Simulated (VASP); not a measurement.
A run of VASP 6.6.1 is set up as follows.

File INCAR:

```
PREC = Accurate
ENCUT = 520
EDIFF = 1E-6
ISMEAR = 0
SIGMA = 0.1
LREAL = False
LASPH = True
NELM = 80
ALGO = Normal
ISIF = 2
LWAVE = False
LCHARG = False
GGA = PE
NBANDS = 50
```

KPOINTS

```
regular mesh
0
Gamma
  4 4 2
```

Contents of POSCAR:

```
BeCdS4
1.0
   -2.2416799511      0.0000000000      4.6235577925
   -3.7063684570     -3.6493595696      0.0091860138
    5.1710569629     -7.2987191393      4.6051857649
Be Cd S
2 2 8
Direct
    0.6854585427      0.6290829146      0.3145414573
    0.1854585427      0.6290829146      0.8145414573
    0.0113474269      0.9773051463      0.4886525731
    0.5113474269      0.9773051463      0.9886525731
    0.2970134925      0.5720774513      0.0152578687
    0.7970134925      0.5720774513      0.5152578687
    0.9130491934      0.7689668360      0.1372449772
    0.4130491934      0.7689668360      0.6372449772
    0.5652224114      0.2744899543      0.3844834180
    0.0652224114      0.2744899543      0.8844834180
    0.4016899131      0.0305157375      0.2860387257
    0.9016899131      0.0305157375      0.7860387257
```

Potentials or basis: VASP PAW PBE potentials, release 64 (Be, Cd, S).

Run with:

```sh
$ cat potpaw_PBE.64/Be/POTCAR potpaw_PBE.64/Cd/POTCAR potpaw_PBE.64/S/POTCAR > POTCAR
$ mpirun -np 1 vasp_std > vasp.out
```

(1) Estimate the pressure.

(2) Predict the largest force.

(3) Predict the band gap on the k mesh.

Answers

(1) 0.0 GPa.

(2) 0.103 eV/Å.

(3) 1.21 eV.

Timing: the PBE single point behind this (12 atoms in its input) needed 12 min of wall time on one MPI rank of AMD EPYC 7R13. The host was shared with other jobs, which can slow a run.
